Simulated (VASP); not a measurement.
Input of a VASP 6.6.1 run:

File INCAR:

```
ALGO = Normal
EDIFF = 1E-7
ENCUT = 520
GGA = PE
ISIF = 2
ISMEAR = -1
LASPH = True
LCHARG = False
LREAL = False
LWAVE = False
NBANDS = 16
NELM = 80
PREC = Accurate
SIGMA = 0.08
```

File KPOINTS:

```
k-points
0
Gamma
  15 15 8
```

The input POSCAR:

```
Co
1.0
    2.3844585205      0.0000000000      0.0000000000
   -1.1922292602      2.0650016530      0.0000000000
    0.0000000000      0.0000000000      3.8703468663
Co
2
Direct
    0.3333333333      0.6666666667      0.2500000000
    0.6666666667      0.3333333333      0.7500000000
```

Potentials or basis: VASP PAW PBE potentials, release 64 (Co).

Run with:

```bash
$ cat potpaw_PBE.64/Co/POTCAR > POTCAR
$ mpirun -np 1 vasp_std > vasp.out
```

Problem. Predict the band gap on the k mesh.

Solution. Zero (band 9 reaches 12.64 eV, above the bottom of band 10 at 10.91 eV).

Problem. Predict the pressure.

Solution. 23.8 GPa.

Stress tensor (GPa, compression positive):
```
24.61  0.00  0.00
 0.00 24.61  0.00
 0.00  0.00 22.23
```

Caveat: the run has no spin polarisation. Spin polarisation is off, so any magnetic state and its effect on volume and gap are missing.

Time and hardware: the PBE single point behind this (2 atoms in its input) needed 30 s of wall time on one MPI rank of Intel Xeon 6975P-C. The host was shared, so the time is rough.
